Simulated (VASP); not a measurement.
# VN2 (I4/mcm) in VASP: further runs, part 2 of 2

VASP 6.6.1. The steps go on from the part before.

## 4. Single point, r2SCAN

The input, POSCAR:

```
VN2
1.0
   -2.1507500000      2.1507500000      2.4913500000
    2.1507500000     -2.1507500000      2.4913500000
    2.1507500000      2.1507500000     -2.4913500000
V N
2 4
Direct
    0.2500000000      0.2500000000      0.0000000000
    0.7500000000      0.7500000000      0.0000000000
    0.1151000000      0.6151000000      0.7302000000
    0.6151000000      0.8849000000      0.5000000000
    0.8849000000      0.3849000000      0.2698000000
    0.3849000000      0.1151000000      0.5000000000
```

The input, INCAR.step1:

```
SYSTEM = VN2
PREC = Accurate
ENCUT = 520
ISMEAR = 0
SIGMA = 0.1
LREAL = .False.
LASPH = .True.
NELM = 80
NBANDS = 32
GGA = PE
ALGO = Normal
EDIFF = 1E-4
LWAVE = .True.
LCHARG = .False.
```

The input, INCAR.step2:

```
SYSTEM = VN2
PREC = Accurate
ENCUT = 520
EDIFF = 1E-6
ISMEAR = 0
SIGMA = 0.1
LREAL = .False.
LASPH = .True.
NELM = 80
ALGO = Normal
ISIF = 2
LWAVE = .False.
LCHARG = .False.
METAGGA = R2SCAN
LMIXTAU = .True.
NBANDS = 32
ISTART = 1
```

The input, KPOINTS:

```
regular mesh
0
Gamma
  12 12 12
  0 0 0
```

Potentials or basis: VASP PAW PBE potentials, release 64 (V_sv, N).

Launch:

```
> cat potpaw_PBE.64/V_sv/POTCAR potpaw_PBE.64/N/POTCAR > POTCAR
> cp INCAR.step1 INCAR
> mpirun -np 1 vasp_std > vasp.out
> cp INCAR.step2 INCAR
> mpirun -np 1 vasp_std > vasp.out
```

OUTCAR:

```text
SYSTEM = VN2
   PREC = Accurate
   ENCUT = 520
   EDIFF = 1E-6
   ISMEAR = 0
   LREAL = .False.
   LASPH = .True.
   NELM = 80
   ISIF = 2
   METAGGA = R2SCAN
   ISTART = 1

 ion  position               nearest neighbor table
   1  0.250  0.250  0.000-   5 2.13   3 2.13   4 2.13   6 2.13   6 2.13   3 2.13   4 2.13   5 2.13
                             2 2.49   2 2.49
   2  0.750  0.750  0.000-   5 2.13   3 2.13   4 2.13   6 2.13   4 2.13   6 2.13   3 2.13   5 2.13
                             1 2.49   1 2.49
   3  0.115  0.615  0.730-   5 1.40   1 2.13   1 2.13   2 2.13   2 2.13
   4  0.615  0.885  0.500-   6 1.40   2 2.13   1 2.13   2 2.13   1 2.13
   5  0.885  0.385  0.270-   3 1.40   2 2.13   1 2.13   2 2.13   1 2.13
   6  0.385  0.115  0.500-   4 1.40   1 2.13   2 2.13   1 2.13   2 2.13

  LATTYP: Found a body centered tetragonal cell.
 ALAT       =     4.3015000000
 C/A-ratio  =     1.1583633616

  Lattice vectors:

 A1 = (  -2.1507500000,   2.1507500000,   2.4913500000)
 A2 = (   2.1507500000,  -2.1507500000,   2.4913500000)
 A3 = (   2.1507500000,   2.1507500000,  -2.4913500000)

Analysis of symmetry for initial positions (statically):
=====================================================================
 Subroutine PRICEL returns:
 Original cell was already a primitive cell.

 Routine SETGRP: Setting up the symmetry group for a
 body centered tetragonal supercell.

 Subroutine GETGRP returns: Found 16 space group operations
 (whereof  8 operations were pure point group operations)
 out of a pool of 16 trial point group operations.

The static configuration has the point symmetry C_4h.
 The point group associated with its full space group is D_4h.

Analysis of symmetry for dynamics (positions and initial velocities):
=====================================================================
 Subroutine PRICEL returns:
 Original cell was already a primitive cell.

 Routine SETGRP: Setting up the symmetry group for a
 body centered tetragonal supercell.

[... 136 lines left out ...]
  Thomas-Fermi vector in A             =   2.727335
   LORBIT       =      0    0 simple, 1 ext, 2 COOP (PROOUT), +10 PAW based schemes
   METAGGA = R2SCAN    functional components
   LHFCALC =     F    Hartree Fock is set to
   AEXX    =    0.0000 exact exchange contribution
   IVDW    =     0    specifies the selected vdW correction
   LEPSILON=     F    determine dielectric tensor
   LRPA    =     F    only Hartree local field effects (RPA)
 non-spin polarized calculation
 Gauss-broadening in eV      SIGMA  =   0.10
  energy-cutoff  :      520.00
  volume of cell :       46.10
 maximum number of plane-waves:      1268
 NGX is ok and might be reduce to    30
   NGX = 15   NGY = 15   NGZ = 15

 number of electron      46.0000009 magnetization

 Free energy of the ion-electron system (eV)
  ---------------------------------------------------
  ext. energy  EPLUGINS =         0.00000000
  ---------------------------------------------------
  free energy    TOTEN  =       -67.79998440 eV

  energy without entropy =      -67.78961437  energy(sigma->0) =      -67.79479939

 E-fermi :  11.4555     XC(G=0): -14.6271

 val. band max:       11.4506301895   @ k =   0.2500   0.2500   0.2500
 cond. band min:      11.4555942121   @ k =  -0.2500  -0.4167   0.1667
 fundamental gap:      0.0049640226
 Fermi energy:        11.4555382142

 k-point     1 :       0.0000    0.0000    0.0000
  band No.  band energies     occupation
      1     -56.8836      2.00000
      2     -56.7202      2.00000
      3     -29.8411      2.00000
      4     -29.6126      2.00000
      5     -29.6126      2.00000
      6     -29.6055      2.00000
[... 829 lines left out ...]
     31      14.5665      0.00000
     32      15.3245      0.00000

 [... further k-points ...]

------------------------ aborting loop because EDIFF is reached ----------------------------------------

  FORCE on cell =-STRESS in cart. coord.  units (eV):
  Direction    XX          YY          ZZ          XY          YZ          ZX
  --------------------------------------------------------------------------------------
  -------------------------------------------------------------------------------------
  Total       -0.8406653     -0.8406653     -2.5356643      0.0000000      0.0000000      0.0000000
  in kB      -29.2185811    -29.2185811    -88.1308067      0.0000000      0.0000000      0.0000000
  external PRESSURE =     -48.8559896 kB  Pullay stress =       0.0000000 kB

 VOLUME and BASIS-vectors are now :
 -----------------------------------------------------------------------------
  energy-cutoff  :      520.00
  volume of cell :       46.10
      direct lattice vectors                 reciprocal lattice vectors
    -2.150750000  2.150750000  2.491350000     0.000000000  0.232477043  0.200694403
     2.150750000 -2.150750000  2.491350000     0.232477043  0.000000000  0.200694403
     2.150750000  2.150750000 -2.491350000     0.232477043  0.232477043  0.000000000

 POSITION                                       TOTAL-FORCE (eV/Angst)
 -----------------------------------------------------------------------------------
      0.00000      0.00000      1.24568         0.000000     -0.000000      0.000000
      0.00000      0.00000      3.73703         0.000000      0.000000      0.000000
      2.64585      0.49510      0.00000        -0.215375     -0.215375     -0.000000
      1.65565      0.49510      2.49135         0.215375     -0.215375      0.000000
     -0.49510      1.65565      2.49135         0.215375      0.215375      0.000000
      0.49510      1.65565      0.00000        -0.215375      0.215375     -0.000000
 -----------------------------------------------------------------------------------
    total drift:                                0.000000      0.000000     -0.000000

  FREE ENERGIE OF THE ION-ELECTRON SYSTEM (eV)
  ---------------------------------------------------
  free  energy   TOTEN  =       -67.7999843991 eV

  energy  without entropy=      -67.7896143734  energy(sigma->0) =      -67.79479939
```

OUTCAR.step1:

```text
SYSTEM = VN2
   PREC = Accurate
   ENCUT = 520
   ISMEAR = 0
   LREAL = .False.
   LASPH = .True.
   NELM = 80
[... 1081 lines left out ...]
      1.65565      0.49510      2.49135         0.261885     -0.261885     -0.000000
     -0.49510      1.65565      2.49135         0.261885      0.261885      0.000000
      0.49510      1.65565      0.00000        -0.261885      0.261885     -0.000000
 -----------------------------------------------------------------------------------
    total drift:                                0.000000      0.000000     -0.000000

  FREE ENERGIE OF THE ION-ELECTRON SYSTEM (eV)
  ---------------------------------------------------
  free  energy   TOTEN  =       -53.3469959003 eV

  energy  without entropy=      -53.3338370474  energy(sigma->0) =      -53.34041647
```

OSZICAR.step1:

```text
N       E                     dE             d eps       ncg     rms          rms(c)
DAV:   1     0.575918351929E+03    0.57592E+03   -0.26430E+04 10472   0.163E+03
DAV:   2    -0.225020323744E+02   -0.59842E+03   -0.55567E+03 11632   0.513E+02
DAV:   3    -0.647876661499E+02   -0.42286E+02   -0.41190E+02 11496   0.143E+02
DAV:   4    -0.657354258730E+02   -0.94776E+00   -0.93916E+00 13760   0.202E+01
DAV:   5    -0.657506678682E+02   -0.15242E-01   -0.15215E-01 11656   0.235E+00    0.416E+01
DAV:   6    -0.607231982198E+02    0.50275E+01   -0.84539E+01 12736   0.766E+01    0.273E+01
DAV:   7    -0.544283906599E+02    0.62948E+01   -0.38633E+01 11648   0.655E+01    0.174E+01
DAV:   8    -0.533699550505E+02    0.10584E+01   -0.36711E+00 10824   0.173E+01    0.408E+00
DAV:   9    -0.533567418827E+02    0.13213E-01   -0.28492E-01 13216   0.438E+00    0.119E+00
DAV:  10    -0.533467667599E+02    0.99751E-02   -0.45052E-02 10912   0.211E+00    0.505E-01
DAV:  11    -0.533480989687E+02   -0.13322E-02   -0.31501E-03 10600   0.556E-01    0.412E-01
DAV:  12    -0.533471209602E+02    0.97801E-03   -0.34000E-03 11432   0.662E-01    0.111E-01
DAV:  13    -0.533470158631E+02    0.10510E-03   -0.21695E-04  7784   0.139E-01    0.395E-02
DAV:  14    -0.533469959003E+02    0.19963E-04   -0.55389E-05  5224   0.601E-02
   1 F= -.53346996E+02 E0= -.53340416E+02  d E =-.131589E-01
```

It took 8.5 min on 1 thread of AMD EPYC 9R45 (Zen 5), shared host; peak memory 0.28 GiB.

Results:

```yaml
Free_energy: -67.8000 eV
Pressure: -4.9 GPa
Largest_force: 0.305 eV/Å
Band_gap_on_the_k_mesh: zero (bands 23 and 24 overlap by 0.37 eV)
```

Forces on the atoms (eV/Å):
```
V    0.000  0.000  0.000
V    0.000  0.000  0.000
N   -0.215 -0.215  0.000
N    0.215 -0.215  0.000
N    0.215  0.215  0.000
N   -0.215  0.215  0.000
```

Stress tensor (GPa, compression positive):
```
-2.92  0.00  0.00
 0.00 -2.92  0.00
 0.00  0.00 -8.81
```

Levels at points of the mesh, in eV from the Fermi level:
```tsv
k point	band 21	band 22	band 23	band 24	band 25	band 26
(0.00, 0.00, 0.00)	-2.85	-2.77	-2.77	0.82	1.07	1.07
(0.50, 0.00, 0.00)	-3.32	-3.32	0.09	0.09	0.81	0.81
(0.50, 0.50, 0.00)	-2.97	-2.68	-1.51	0.05	0.93	1.14
(0.50, 0.50, 0.50)	-2.26	-0.32	-0.26	-0.06	-0.05	0.03
```

Caveat: the stress differs along the axes, from -9 to -3 GPa; the PAW data sets were made with another functional, which shifts forces and pressure a little; the run has no spin polarisation. With open d or f shells a metallic result of r2SCAN can be an artefact of self-interaction; +U or a hybrid may open a gap.

## 5. The runs side by side

| level | potentials or basis | gap on the mesh (eV) | pressure (GPa) | largest force (eV/Å) |
| --- | --- | --- | --- | --- |
| LDA | VASP PAW LDA potentials, release 64 (V_sv, N) | none | -18.5 | 0.54 |
| PBE | VASP PAW PBE potentials, release 64 (V_sv, N) | none | -0.2 | 0.37 |
| r2SCAN | VASP PAW PBE potentials, release 64 (V_sv, N) | none | -4.9 | 0.30 |

Alike in all rows: task single point; no spin polarisation; cell as given; k mesh 12 × 12 × 12; cutoff (eV) 520; smearing gaussian 0.1 eV.

Caveats: the run has no spin polarisation; the cell stands under tension (at least some runs); the stress differs along the axes, from -9 to -3 GPa (at least some runs); the PAW data sets were made with another functional, which shifts forces and pressure a little (at least some runs).

Absolute energies hang on the potentials; compare differences alone.
